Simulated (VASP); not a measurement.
Here is a VASP 6.6.1 calculation.

Contents of INCAR:

```
PREC = Accurate ; ENCUT = 520
EDIFF = 1E-6 ; ISMEAR = 0
SIGMA = 0.1 ; LREAL = F
LASPH = T ; NELM = 100
ALGO = Normal ; ISIF = 2
LWAVE = F ; LCHARG = F
GGA = PS ; NBANDS = 32
```

KPOINTS

```
Automatic mesh
0
Gamma
  10 10 10
```

The input POSCAR:

```
VN2
1.0
   -2.1507500000      2.1507500000      2.4913500000
    2.1507500000     -2.1507500000      2.4913500000
    2.1507500000      2.1507500000     -2.4913500000
V N
2 4
Direct
    0.2500000000      0.2500000000      0.0000000000
    0.7500000000      0.7500000000      0.0000000000
    0.1151000000      0.6151000000      0.7302000000
    0.6151000000      0.8849000000      0.5000000000
    0.8849000000      0.3849000000      0.2698000000
    0.3849000000      0.1151000000      0.5000000000
```

Potentials or basis: VASP PAW PBE potentials, release 64 (V_sv, N).

The run is started by

```bash
$ cat potpaw_PBE.64/V_sv/POTCAR potpaw_PBE.64/N/POTCAR > POTCAR
$ mpirun -np 1 vasp_std > vasp.out
```

Estimate the pressure.

-10.9 GPa.

Estimate the band gap on the k mesh.

zero (band 23 reaches 11.55 eV, above the bottom of band 24 at 11.20 eV).

Stress tensor (GPa, compression positive):
```
-10.63   0.00   0.00
  0.00 -10.63   0.00
  0.00   0.00 -11.44
```

Caveat: the PAW data sets were made with another functional, which shifts forces and pressure a little; the run has no spin polarisation. With open d or f shells a metallic result of PBEsol can be an artefact of self-interaction; +U or a hybrid may open a gap.

Run time: the PBEsol single point behind this (6 atoms in its input) took 97 s of wall time on one MPI rank of AMD EPYC 9R45 (Zen 5). The host was shared, so the time is rough.
